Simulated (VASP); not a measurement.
Input of a VASP 6.6.1 run:

Contents of INCAR:

```
SYSTEM = Mo6H
PREC = Accurate ; ENCUT = 520
EDIFF = 1E-6 ; ISMEAR = 0
SIGMA = 0.1 ; LREAL = .FALSE.
LASPH = .TRUE. ; NELM = 60
ALGO = Normal ; ISIF = 2
LWAVE = .FALSE. ; LCHARG = .FALSE.
LDIPOL = .TRUE. ; IDIPOL = 3
DIPOL = 0.5 0.5 0.328 ; GGA = PE
IBRION = 2 ; NSW = 36
EDIFFG = -0.025 ; KPAR = 4
```

KPOINTS

```
Automatic mesh
0
G
  6 6 1
  0 0 0
```

The input POSCAR:

```
Mo6H
1.0
    4.4695765307      0.0000000000      0.0000000000
   -2.2347882654      3.8707668198      0.0000000000
    0.0000000000      0.0000000000     19.7595667350
Mo H
6 1
Selective dynamics
Direct
    0.6666666667      0.3333333333      0.2024335884  F F F
    0.3333333333      0.6666666667      0.2486060831  F F F
    0.0000000000      0.0000000000      0.2947785777  F F F
    0.6666666667      0.3333333333      0.3368821116  F F F
    0.3333333333      0.6666666667      0.3779725564  F F F
    0.0000000000      0.0000000000      0.4180034333  F F F
    0.8888888889      0.4444444444      0.4206839688  F F T
```

Potentials or basis: VASP PAW PBE potentials, release 64 (Mo_sv, H).

Run with:

```bash
$ cat potpaw_PBE.64/Mo_sv/POTCAR potpaw_PBE.64/H/POTCAR > POTCAR
$ mpirun -np 4 vasp_std > vasp.out
```

Problem. Predict the energy gained by relaxing.

Solution. 9.5 meV/atom.

Problem. Predict the band gap on the k mesh.

Solution. Zero (an odd number of electrons rules out a gap without spin polarisation).

Final structure:
```
CELL_PARAMETERS angstrom
4.46958 0.00000 0.00000
-2.23479 3.87077 0.00000
0.00000 0.00000 19.75957
ATOMIC_POSITIONS crystal
Mo 0.66667 0.33333 0.20243
Mo 0.33333 0.66667 0.24861
Mo 0.00000 0.00000 0.29478
Mo 0.66667 0.33333 0.33688
Mo 0.33333 0.66667 0.37797
Mo 0.00000 0.00000 0.41800
H 0.88889 0.44444 0.42893
```

Timing: the PBE relaxation behind this (7 atoms in its input) took 10 min of wall time on 4 MPI ranks of Intel Xeon Platinum 8259CL (Skylake/Cascade Lake). The host was shared with other jobs.
